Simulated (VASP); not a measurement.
# Na3GeBH2 (P-3m1) in VASP: single point with PBE

Aim: the single point of Na3GeBH2 with PBE.

Program: VASP 6.6.1. These are calculated values, not measurements. Logs are shortened: lines on timing, memory, paths and dates and some standing lists are left out, and cuts for length are marked.

**1. The cell of the first run**

Symmetry: P-3m1, No. 164, trigonal system. The conventional cell has a = 6.702 Å, b = 6.702 Å, c = 3.636 Å, α = 90.00°, β = 90.00°, γ = 120.00°. Na (site symmetry 2/m) has 2 H at 2.24 Å within 3.0 Å. Within 2.4 Å of Ge (site symmetry -3m) lie 2 B at 1.82 Å. B (site symmetry -3m) has 2 Ge at 1.82 Å within 2.4 Å. H (site symmetry 3m) has 3 Na at 2.24 Å within 3.0 Å.

The cell was generated, and may not be a known phase.

**2. Single point, PBE**

Input file INCAR:

```
SYSTEM = Na3GeBH2
PREC = Accurate
ENCUT = 500
EDIFF = 1E-6
ISMEAR = 0
SIGMA = 0.15
LREAL = .FALSE.
LASPH = .TRUE.
NELM = 120
ALGO = Normal
ISIF = 2
LWAVE = .FALSE.
LCHARG = .FALSE.
GGA = PE
NBANDS = 29
GGA_COMPAT = .FALSE.
```

Input file KPOINTS:

```
regular mesh
0
G
  3 3 3
  0 0 0
```

Input file POSCAR:

```
Na3GeBH2
1.0
    6.7015932462     -0.0000000036      0.0000000000
   -3.3507966199      5.8037499988      0.0000000000
    0.0000000000      0.0000000000      3.6360879176
Na Ge B H
3 1 1 2
Direct
    0.5000000000      0.0000000000      0.5000000000
    0.0000000000      0.5000000000      0.5000000000
    0.5000000000      0.5000000000      0.5000000000
    0.0000000000      0.0000000000      0.5000000000
    0.0000000000      0.0000000000      0.0000000000
    0.3333333333      0.6666666667      0.8123620048
    0.6666666667      0.3333333333      0.1876379952
```

Potentials or basis: VASP PAW PBE potentials, release 64 (Na_pv, Ge_d, B, H).

Started as:

```bash
$ cat potpaw_PBE.64/Na_pv/POTCAR potpaw_PBE.64/Ge_d/POTCAR potpaw_PBE.64/B/POTCAR potpaw_PBE.64/H/POTCAR > POTCAR
$ mpirun -np 1 vasp_std > vasp.out
```

OUTCAR:

```text
SYSTEM = Na3GeBH2
   PREC = Accurate
   ENCUT = 500
   EDIFF = 1E-6
   ISMEAR = 0
   LREAL = .FALSE.
   LASPH = .TRUE.
   NELM = 120
   ISIF = 2
   GGA = PE

 ion  position               nearest neighbor table
   1  0.500  0.000  0.500-
   2  0.000  0.500  0.500-
   3  0.500  0.500  0.500-
   4  0.000  0.000  0.500-   5 1.82   5 1.82
   5  0.000  0.000  0.000-   4 1.82   4 1.82
   6  0.333  0.667  0.812-
   7  0.667  0.333  0.188-

  LATTYP: Found a hexagonal cell.
 ALAT       =     6.7015932462
 C/A-ratio  =     0.5425706670

  Lattice vectors:

 A1 = (   6.7015932462,  -0.0000000036,   0.0000000000)
 A2 = (  -3.3507966199,   5.8037499988,   0.0000000000)
 A3 = (   0.0000000000,   0.0000000000,   3.6360879176)

Analysis of symmetry for initial positions (statically):
=====================================================================
 Subroutine PRICEL returns:
 Original cell was already a primitive cell.

 Routine SETGRP: Setting up the symmetry group for a
 hexagonal supercell.

 Subroutine GETGRP returns: Found 12 space group operations
 (whereof 12 operations were pure point group operations)
 out of a pool of 24 trial point group operations.

The static configuration has the point symmetry D_3d.

Analysis of symmetry for dynamics (positions and initial velocities):
=====================================================================
 Subroutine PRICEL returns:
 Original cell was already a primitive cell.

 Routine SETGRP: Setting up the symmetry group for a
 hexagonal supercell.

 Subroutine GETGRP returns: Found 12 space group operations
 (whereof 12 operations were pure point group operations)
 out of a pool of 24 trial point group operations.

The dynamic configuration has the point symmetry D_3d.

 Subroutine INISYM returns: Found 12 space group operations
 (whereof 12 operations are pure point group operations),
 and found     1 'primitive' translations

----------------------------------------------------------------------------------------

                                     Primitive cell

  volume of cell :     141.4234
[... 78 lines left out ...]
   LASPH  =      T    aspherical Exc in radial PAW
   ENCUT  =  500.0 eV  36.75 Ry    6.06 a.u.  12.22 12.22  6.63*2*pi/ulx,y,z
   NELM   =    120;   NELMIN=  2; NELMDL= -5     # of ELM steps
   EDIFF  = 0.1E-05   stopping-criterion for ELM
   LREAL  =      F    real-space projection
   EDIFFG = 0.1E-04   stopping-criterion for IOM
   NSW    =      0    number of steps for IOM
   IBRION =     -1    ionic relax: 0-MD 1-quasi-New 2-CG
   NFREE  =      0    steps in history (QN), initial steepest desc. (CG)
   ISIF   =      2    stress and relaxation
   ISYM   =      2    0-nonsym 1-usesym 2-fastsym
   POTIM  = 0.5000    time-step for ionic-motion
   TEBEG  =    0.0;   TEEND  =   0.0 temperature during run
   PSTRESS=    0.0 pullay stress
   NELECT =      40.0000    total number of electrons
   NUPDOWN=      -1.0000    fix difference up-down
   EMIN   =  10.00;   EMAX   =-10.00  energy-range for DOS
   EFERMI =   0.00;   METHOD = LEGACY
   ISMEAR =     0;   SIGMA  =   0.15  broadening in eV -4-tet -1-fermi 0-gaus
   EFERMI_NEDOS =   21; number of points for ismear=-14 and -15
   IALGO  =     38    algorithm
   IMIX   =      4    mixing-type and parameters
     AMIX     =   0.40;   BMIX     =  1.00
     AMIX_MAG =   1.60;   BMIX_MAG =  1.00
  volume/ion in A,a.u.               =      20.20       136.34
  Fermi-wavevector in a.u.,A,eV,Ry     =   1.074619  2.030735 15.712085  1.154806
  Thomas-Fermi vector in A             =   2.210452
   LORBIT       =      0    0 simple, 1 ext, 2 COOP (PROOUT), +10 PAW based schemes
   GGA     = PE    functional components
   LHFCALC =     F    Hartree Fock is set to
   AEXX    =    0.0000 exact exchange contribution
   IVDW    =     0    specifies the selected vdW correction
   LEPSILON=     F    determine dielectric tensor
   LRPA    =     F    only Hartree local field effects (RPA)
 non-spin polarized calculation
 Gauss-broadening in eV      SIGMA  =   0.15
  energy-cutoff  :      500.00
  volume of cell :      141.42
 maximum number of plane-waves:      3609
 NGX is ok and might be reduce to    50

 number of electron      40.0000026 magnetization

 Free energy of the ion-electron system (eV)
  ---------------------------------------------------
  ext. energy  EPLUGINS =         0.00000000
  ---------------------------------------------------
  free energy    TOTEN  =       -20.43052610 eV

  energy without entropy =      -20.43052610  energy(sigma->0) =      -20.43052610

 E-fermi :   0.4565     XC(G=0):  -7.4985

 val. band max:       -0.2371036597   @ k =   0.0000   0.3333   0.3333
 cond. band min:       2.4816106859   @ k =   0.3333   0.3333   0.0000
 fundamental gap:      2.7187143455
 Fermi energy:         0.4565350078

 k-point     1 :       0.0000    0.0000    0.0000
  band No.  band energies     occupation
      1     -23.6433      2.00000
      2     -23.5811      2.00000
      3     -23.5683      2.00000
      4     -23.5683      2.00000
      5     -23.5436      2.00000
      6     -23.5436      2.00000
[... 213 lines left out ...]
     28       6.4988      0.00000
     29       8.0305      0.00000

------------------------ aborting loop because EDIFF is reached ----------------------------------------

  FORCE on cell =-STRESS in cart. coord.  units (eV):
  Direction    XX          YY          ZZ          XY          YZ          ZX
  --------------------------------------------------------------------------------------
  -------------------------------------------------------------------------------------
  Total        0.1180231      0.1180231     -0.1914972      0.0000000      0.0000000      0.0000000
  in kB        1.3370767      1.3370767     -2.1694617      0.0000000      0.0000000      0.0000000
  external PRESSURE =       0.1682306 kB  Pullay stress =       0.0000000 kB

 VOLUME and BASIS-vectors are now :
 -----------------------------------------------------------------------------
  energy-cutoff  :      500.00
  volume of cell :      141.42
      direct lattice vectors                 reciprocal lattice vectors
     6.701593246 -0.000000004  0.000000000     0.149218248  0.086151195  0.000000000
    -3.350796620  5.803749999  0.000000000     0.000000000  0.172302391  0.000000000
     0.000000000  0.000000000  3.636087918     0.000000000  0.000000000  0.275020853

 POSITION                                       TOTAL-FORCE (eV/Angst)
 -----------------------------------------------------------------------------------
      3.35080     -0.00000      1.81804        -0.000000     -0.000000     -0.000000
     -1.67540      2.90187      1.81804        -0.000000     -0.000000     -0.000000
      1.67540      2.90187      1.81804        -0.000000     -0.000000     -0.000000
      0.00000      0.00000      1.81804        -0.000000     -0.000000     -0.000000
      0.00000      0.00000      0.00000        -0.000000     -0.000000     -0.000000
      0.00000      3.86917      2.95382         0.000000     -0.000000      0.009815
      3.35080      1.93458      0.68227        -0.000000      0.000000     -0.009815
 -----------------------------------------------------------------------------------
    total drift:                                0.000000     -0.000000      0.000000

  FREE ENERGIE OF THE ION-ELECTRON SYSTEM (eV)
  ---------------------------------------------------
  free  energy   TOTEN  =       -20.4305261041 eV

  energy  without entropy=      -20.4305261040  energy(sigma->0) =      -20.43052610
```

Run time: 45 s. Hardware: 1 thread of Intel Xeon 8481C, shared host; peak memory 0.26 GiB.

Results:

```yaml
Free_energy: -20.4305 eV
Pressure: 0.0 GPa
Largest_force: 0.010 eV/Å
Band_gap_on_the_k_mesh: 2.72 eV (least direct gap 2.75 eV)
```

Forces in eV/Å, atoms in the order of the input:
```
Na   0.000  0.000  0.000
Na   0.000  0.000  0.000
Na   0.000  0.000  0.000
Ge   0.000  0.000  0.000
B    0.000  0.000  0.000
H    0.000  0.000  0.010
H    0.000  0.000 -0.010
```

Levels at points of the mesh, in eV from the valence-band top:
| k point | band 16 | band 17 | band 18 | band 19 | band 20 | band 21 | band 22 | band 23 | band 24 | band 25 |
| --- | --- | --- | --- | --- | --- | --- | --- | --- | --- | --- |
| (0.00, 0.00, 0.00) | -2.60 | -2.57 | -1.74 | -1.74 | -1.30 | 3.14 | 3.14 | 3.24 | 5.28 | 6.28 |

Caveat: the k points lie up to 0.58 Å⁻¹ apart.
